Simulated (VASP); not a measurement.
Input of a VASP 6.6.1 run:

The input POSCAR:

```
MgO
1.0
    2.9007408710      0.0000000000      0.0000000000
   -1.4503704355      2.5121152841      0.0000000000
    0.0000000000      0.0000000000      2.6456524970
Mg O
1 1
Direct
    0.0000000000      0.0000000000      0.0000000000
    0.3333333333      0.6666666667      0.5000000000
```

INCAR.step1

```
SYSTEM = MgO
PREC = Accurate
ENCUT = 520
EDIFF = 1E-5
ISMEAR = -1
SIGMA = 0.05
LREAL = .FALSE.
LASPH = .TRUE.
NELM = 100
ALGO = Normal
ISIF = 2
LWAVE = .TRUE.
LCHARG = .FALSE.
NBANDS = 11
GGA = PE
```

File INCAR.step2:

```
SYSTEM = MgO
PREC = Accurate
ENCUT = 520
EDIFF = 1E-6
ISMEAR = -1
SIGMA = 0.05
LREAL = .FALSE.
LASPH = .TRUE.
NELM = 100
ALGO = Normal
ISIF = 2
LWAVE = .FALSE.
LCHARG = .FALSE.
GGA = PE
LHFCALC = .TRUE.
AEXX = 0.25
HFSCREEN = 0.3
PRECFOCK = Normal
NBANDS = 11
ISTART = 1
```

Contents of KPOINTS:

```
Automatic mesh
0
G
  5 5 5
  0 0 0
```

Potentials or basis: VASP PAW PBE potentials, release 64 (Mg, O).

Command:

```sh
$ cat potpaw_PBE.64/Mg/POTCAR potpaw_PBE.64/O/POTCAR > POTCAR
$ cp INCAR.step1 INCAR
$ mpirun -np 1 vasp_std > vasp.out
$ cp INCAR.step2 INCAR
$ mpirun -np 1 vasp_std > vasp.out
```

(1) What does it give for the pressure?

(2) What does it give for the band gap on the k mesh?

Answers

(1) -0.3 GPa.

(2) 4.66 eV (least direct gap 5.08 eV).

Caveat: the k points lie up to 0.50 Å⁻¹ apart; the PAW data sets were made with another functional, which shifts forces and pressure a little.

Timing: the VASP run behind this (2 atoms in its input) took 2.8 min of wall time on one MPI rank of AMD EPYC 7R13 (Zen 3). The host was shared, so the time is rough.
